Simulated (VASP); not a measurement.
# GdN (Fm-3m) in VASP: single point with PBE

Aim: the single point of GdN with PBE.

Program: VASP 6.6.1. These are calculated values, not measurements. Logs are shortened: lines on timing, memory, paths and dates and some standing lists are left out, and cuts for length are marked.

### Step 1. The cell of the first run

It takes space group Fm-3m (No. 225, cubic). Conventional cell: a = 4.999 Å, b = 4.999 Å, c = 4.999 Å, α = 90.00°, β = 90.00°, γ = 90.00°. Gd (site symmetry m-3m) has 6 N at 2.50 Å within 3.3 Å. N (site symmetry m-3m) has 6 Gd at 2.50 Å within 3.3 Å.

### Step 2. Single point, PBE

INCAR

```
SYSTEM = GdN
PREC = Accurate ; ENCUT = 800
EDIFF = 1E-6 ; ISMEAR = 0
SIGMA = 0.03 ; LREAL = .False.
LASPH = .True. ; NELM = 300
ALGO = All ; ISIF = 2
LWAVE = .False. ; LCHARG = .True.
GGA = PE ; LVHAR = .True.
ISYM = 0 ; NBANDS = 31
GGA_COMPAT = .False. ; LMAXMIX = 6
ISEARCH = 1 ; KPAR = 4
```

KPOINTS

```
regular mesh
0
Gamma
  7 7 4
  0 0 0
```

POSCAR

```
GdN
1.0
    0.0000000000      2.4995000000      2.4995000000
    2.4995000000      0.0000000000      2.4995000000
    4.9990000000      4.9990000000      0.0000000000
Gd N
2 2
Direct
    0.0000000000      0.0000000000      0.0000000000
    0.0000000000      0.0000000000      0.5000000000
    0.5000000000      0.5000000000      0.2500000000
    0.5000000000      0.5000000000      0.7500000000
```

Potentials or basis: VASP PAW PBE potentials, release 64 (Gd, N).

Launch:

```sh
> cat potpaw_PBE.64/Gd/POTCAR potpaw_PBE.64/N/POTCAR > POTCAR
> mpirun -np 4 vasp_std > vasp.out
```

OUTCAR:

```text
SYSTEM = GdN
   PREC = Accurate
   ENCUT = 800
   EDIFF = 1E-6
   ISMEAR = 0
   LREAL = .False.
   LASPH = .True.
   NELM = 300
   ISIF = 2
   GGA = PE
   ISYM = 0

 ion  position               nearest neighbor table
   1  0.000  0.000  0.000-   4 2.50   3 2.50   4 2.50   3 2.50   4 2.50   3 2.50   2 3.53   2 3.53
                             2 3.53   2 3.53   2 3.53   2 3.53
   2  0.000  0.000  0.500-   3 2.50   3 2.50   4 2.50   3 2.50   4 2.50   4 2.50   1 3.53   1 3.53
                             1 3.53   1 3.53   1 3.53   1 3.53
   3  0.500  0.500  0.250-   1 2.50   1 2.50   2 2.50   1 2.50   2 2.50   2 2.50
   4  0.500  0.500  0.750-   2 2.50   1 2.50   2 2.50   1 2.50   2 2.50   1 2.50

IMPORTANT INFORMATION: All symmetrisations will be switched off!
NOSYMM: (Re-)initialisation of all symmetry stuff for point group C_1.

----------------------------------------------------------------------------------------

                                     Primitive cell

  volume of cell :      62.4625

  direct lattice vectors                    reciprocal lattice vectors
     0.000000000  2.499500000  2.499500000    -0.200040008  0.200040008  0.200040008
     2.499500000  0.000000000  2.499500000     0.200040008 -0.200040008  0.200040008
     4.999000000  4.999000000  0.000000000     0.100020004  0.100020004 -0.100020004

  length of vectors
     3.534826799  3.534826799  7.069653598     0.346479457  0.346479457  0.173239729

  position of ions in fractional coordinates (direct lattice)
     0.000000000  0.000000000  0.000000000
     0.000000000  0.000000000  0.500000000
     0.500000000  0.500000000  0.250000000
     0.500000000  0.500000000  0.750000000

  ion indices of the primitive-cell ions
   primitive index   ion index
                 1           1
                 2           2
                 3           3
                 4           4

----------------------------------------------------------------------------------------

 KPOINTS: regular mesh

Automatic generation of k-mesh.
 Grid dimensions read from file:
 generate k-points for:    7    7    4

 Generating k-lattice:

  Cartesian coordinates                     Fractional coordinates (reciprocal lattice)
    -0.028577144  0.028577144  0.028577144     0.142857143  0.000000000  0.000000000
     0.028577144 -0.028577144  0.028577144     0.000000000  0.142857143  0.000000000
     0.025005001  0.025005001 -0.025005001     0.000000000  0.000000000  0.250000000

  Length of vectors
     0.049497065  0.049497065  0.043309932

  Shift w.r.t. Gamma in fractional coordinates (k-lattice)
     0.000000000  0.000000000  0.000000000

 -----------------------------------------------------------------------------
|                                                                             |
|           W    W    AA    RRRRR   N    N  II  N    N   GGGG   !!!           |
|           W    W   A  A   R    R  NN   N  II  NN   N  G    G  !!!           |
|           W    W  A    A  R    R  N N  N  II  N N  N  G       !!!           |
|           W WW W  AAAAAA  RRRRR   N  N N  II  N  N N  G  GGG   !            |
|           WW  WW  A    A  R   R   N   NN  II  N   NN  G    G                |
|           W    W  A    A  R    R  N    N  II  N    N   GGGG   !!!           |
|                                                                             |
|     Your reciprocal lattice and k-lattice belong to different lattice       |
|     classes:                                                                |
|                                                                             |
|        The reciprocal lattice is rhombohedral (trigonal),                   |
|        whereas your k-lattice is base-centered monoclinic.                  |
|                                                                             |
|     Results are often still useful ...                                      |
|                                                                             |
 -----------------------------------------------------------------------------

 WARNING: IBZKPT: internal override: KBLOWUP is changed to .FALSE.
      ... skipping the blow-up phase ...

 Subroutine IBZKPT returns following result:
 ===========================================

 Found     99 irreducible k-points:

 Following reciprocal coordinates:
            Coordinates               Weight
  0.000000  0.000000  0.000000      1.000000
  0.142857  0.000000  0.000000      2.000000
  0.285714  0.000000  0.000000      2.000000
  0.428571  0.000000  0.000000      2.000000
  0.000000  0.142857  0.000000      2.000000
  0.142857  0.142857  0.000000      2.000000
[... 16 lines left out ...]
 -0.428571  0.428571  0.000000      2.000000
 -0.285714  0.428571  0.000000      2.000000
 [... further k-points ...]
   k-points           NKPTS =     99   k-points in BZ     NKDIM =     99   number of bands    NBANDS=     31
   number of dos      NEDOS =    301   number of ions     NIONS =      4
   total plane-waves  NPLWV =  90720
   dimension x,y,z NGX =    36 NGY =   36 NGZ =   70
   dimension x,y,z NGXF=    72 NGYF=   72 NGZF=  140
   ions per type =               2   2
   NGX,Y,Z   is equivalent  to a cutoff of  16.93, 16.93, 16.46 a.u.
   NGXF,Y,Z  is equivalent  to a cutoff of  33.86, 33.86, 32.92 a.u.
 SYSTEM =  GdN
   PREC   = accura    normal or accurate (medium, high low for compatibility)
   ISTART =      0    job   : 0-new  1-cont  2-samecut
   ICHARG =      2    charge: 1-file 2-atom 10-const
   ISPIN  =      1    spin polarized calculation?
   LNONCOLLINEAR =      F non collinear calculations
   LSORBIT =      F    spin-orbit coupling
   LASPH  =      T    aspherical Exc in radial PAW
   ENCUT  =  800.0 eV  58.80 Ry    7.67 a.u.   8.15  8.15 16.30*2*pi/ulx,y,z
   NELM   =    300;   NELMIN=  2; NELMDL= -5     # of ELM steps
   EDIFF  = 0.1E-05   stopping-criterion for ELM
   LREAL  =      F    real-space projection
   EDIFFG = 0.1E-04   stopping-criterion for IOM
   NSW    =      0    number of steps for IOM
   IBRION =     -1    ionic relax: 0-MD 1-quasi-New 2-CG
   NFREE  =      0    steps in history (QN), initial steepest desc. (CG)
   ISIF   =      2    stress and relaxation
   ISYM   =      0    0-nonsym 1-usesym 2-fastsym
   POTIM  = 0.5000    time-step for ionic-motion
   TEBEG  =    0.0;   TEEND  =   0.0 temperature during run
   PSTRESS=    0.0 pullay stress
   NELECT =      46.0000    total number of electrons
   NUPDOWN=      -1.0000    fix difference up-down
   EMIN   =  10.00;   EMAX   =-10.00  energy-range for DOS
   EFERMI =   0.00;   METHOD = LEGACY
   ISMEAR =     0;   SIGMA  =   0.03  broadening in eV -4-tet -1-fermi 0-gaus
   EFERMI_NEDOS =   21; number of points for ismear=-14 and -15
   IALGO  =     58    algorithm
   IMIX   =      4    mixing-type and parameters
     AMIX     =   0.40;   BMIX     =  1.00
     AMIX_MAG =   1.60;   BMIX_MAG =  1.00
  volume/ion in A,a.u.               =      15.62       105.38
  Fermi-wavevector in a.u.,A,eV,Ry     =   1.478385  2.793743 29.737208  2.185623
  Thomas-Fermi vector in A             =   2.592673
   LORBIT       =      0    0 simple, 1 ext, 2 COOP (PROOUT), +10 PAW based schemes
   GGA     = PE    functional components
   LHFCALC =     F    Hartree Fock is set to
   AEXX    =    0.0000 exact exchange contribution
   IVDW    =     0    specifies the selected vdW correction
   LEPSILON=     F    determine dielectric tensor
   LRPA    =     F    only Hartree local field effects (RPA)
 non-spin polarized calculation
 Gauss-broadening in eV      SIGMA  =   0.03
  energy-cutoff  :      800.00
  volume of cell :       62.46
 maximum number of plane-waves:      3261
 NGX is ok and might be reduce to    36

 number of electron      46.0000001 magnetization

 Free energy of the ion-electron system (eV)
  ---------------------------------------------------
  ext. energy  EPLUGINS =         0.00000000
  ---------------------------------------------------
  free energy    TOTEN  =       -30.81925007 eV

  energy without entropy =      -30.80923959  energy(sigma->0) =      -30.81424483

 E-fermi :   3.6529     XC(G=0): -11.5619

 val. band max:        3.6526742259   @ k =   0.2857   0.1429   0.2500
 cond. band min:       3.6514663862   @ k =  -0.1429   0.2857   0.5000
 fundamental gap:     -0.0012078397
 Fermi energy:         3.6528510232

 k-point     1 :       0.0000    0.0000    0.0000
  band No.  band energies     occupation
      1     -37.9607      2.00000
      2     -37.8500      2.00000
      3     -16.7921      2.00000
      4     -15.5417      2.00000
      5     -15.5027      2.00000
      6     -15.4467      2.00000
[... 23 lines left out ...]
     30       4.8778      0.00000
     31       6.9576      0.00000

 k-point     2 :       0.1429    0.0000    0.0000
  band No.  band energies     occupation
      1     -37.9415      2.00000
      2     -37.8434      2.00000
      3     -16.6658      2.00000
      4     -15.7381      2.00000
      5     -15.6674      2.00000
      6     -15.5637      2.00000
[... 23 lines left out ...]
     30       4.4485      0.00000
     31       7.2139      0.00000

 k-point     3 :       0.2857    0.0000    0.0000
  band No.  band energies     occupation
      1     -37.8985      2.00000
      2     -37.8279      2.00000
      3     -16.4200      2.00000
      4     -16.3290      2.00000
      5     -15.8963      2.00000
      6     -15.6881      2.00000
[... 23 lines left out ...]
     30       4.0415      0.00000
     31       6.0679      0.00000

 k-point     4 :       0.4286    0.0000    0.0000
  band No.  band energies     occupation
      1     -37.8649      2.00000
      2     -37.8142      2.00000
      3     -16.7411      2.00000
      4     -16.4205      2.00000
      5     -15.8315      2.00000
      6     -15.7840      2.00000
[... 23 lines left out ...]
     30       4.3811      0.00000
     31       4.6924      0.00000

 k-point     5 :       0.0000    0.1429    0.0000
  band No.  band energies     occupation
      1     -37.9415      2.00000
      2     -37.8434      2.00000
      3     -16.6641      2.00000
      4     -15.7187      2.00000
      5     -15.6385      2.00000
      6     -15.5965      2.00000
[... 23 lines left out ...]
     30       4.4286      0.00000
     31       7.3755      0.00000
[... 542 lines left out ...]
     30       4.2230      0.00000
     31       5.4768      0.00000

 k-point    22 :       0.4286    0.4286    0.0000
  band No.  band energies     occupation
      1     -37.8614      2.00000
      2     -37.8177      2.00000
      3     -16.7552      2.00000
      4     -16.3898      2.00000
      5     -15.8124      2.00000
      6     -15.7735      2.00000
[... 23 lines left out ...]
     30       4.3650      0.00000
     31       4.5030      0.00000

 k-point    23 :      -0.4286    0.4286    0.0000
  band No.  band energies     occupation
      1     -37.8549      2.00000
      2     -37.8111      2.00000
      3     -16.7257      2.00000
      4     -16.3572      2.00000
      5     -15.9486      2.00000
      6     -15.7817      2.00000
[... 23 lines left out ...]
     30       4.2492      0.00000
     31       5.1654      0.00000

 k-point    24 :      -0.2857    0.4286    0.0000
  band No.  band energies     occupation
      1     -37.8476      2.00000
      2     -37.8126      2.00000
      3     -16.4763      2.00000
      4     -16.3990      2.00000
      5     -16.0081      2.00000
      6     -15.8985      2.00000
[... 23 lines left out ...]
     30       3.9597      0.00000
     31       6.8535      0.00000

 [... further k-points ...]

------------------------ aborting loop because EDIFF is reached ----------------------------------------

  FORCE on cell =-STRESS in cart. coord.  units (eV):
  Direction    XX          YY          ZZ          XY          YZ          ZX
  --------------------------------------------------------------------------------------
  -------------------------------------------------------------------------------------
  Total       -2.7996509     -2.5937546     -2.8207106     -0.0307920     -0.1798733     -0.0123442
  in kB      -71.8116747    -66.5303885    -72.3518585     -0.7898206     -4.6137907     -0.3166311
  external PRESSURE =     -70.2313072 kB  Pullay stress =       0.0000000 kB

 VOLUME and BASIS-vectors are now :
 -----------------------------------------------------------------------------
  energy-cutoff  :      800.00
  volume of cell :       62.46
      direct lattice vectors                 reciprocal lattice vectors
     0.000000000  2.499500000  2.499500000    -0.200040008  0.200040008  0.200040008
     2.499500000  0.000000000  2.499500000     0.200040008 -0.200040008  0.200040008
     4.999000000  4.999000000  0.000000000     0.100020004  0.100020004 -0.100020004

 POSITION                                       TOTAL-FORCE (eV/Angst)
 -----------------------------------------------------------------------------------
      0.00000      0.00000      0.00000         0.000107      0.000164      0.000187
      2.49950      2.49950      0.00000        -0.000135     -0.000177     -0.000290
      2.49950      2.49950      2.49950         0.008615      0.008412     -0.008947
      4.99900      4.99900      2.49950        -0.008588     -0.008398      0.009051
 -----------------------------------------------------------------------------------
    total drift:                               -0.000039      0.000147     -0.000251

  FREE ENERGIE OF THE ION-ELECTRON SYSTEM (eV)
  ---------------------------------------------------
  free  energy   TOTEN  =       -30.8192500657 eV

  energy  without entropy=      -30.8092397508  energy(sigma->0) =      -30.81424491
```

Run time: 27 min. Hardware: 4 MPI ranks of AMD EPYC 9R45 (Zen 5), shared host; peak memory 0.84 GiB.

Results:

| Item | Value |
| --- | --- |
| Free energy | -30.8193 eV |
| Pressure | -7.0 GPa |
| Band gap on the k mesh | zero (bands 23 and 24 overlap by 0.15 eV) |

Levels at points of the mesh, in eV from the Fermi level:
```csv
k point,band 20,band 21,band 22,band 23,band 24,band 25,band 26,band 27
"(0.00, 0.00, 0.00)",-0.12,-0.07,-0.01,0.07,0.08,0.10,0.15,0.21
"(0.00, 0.00, 0.50)",-0.06,-0.08,-0.01,0.01,0.07,0.28,0.25,0.32
```

Caveat: the cell stands under tension; spin-orbit coupling is left out, which moves the levels of the heavy elements; the run has no spin polarisation; semilocal functionals describe open f shells poorly, which spoils levels, moments and volumes.
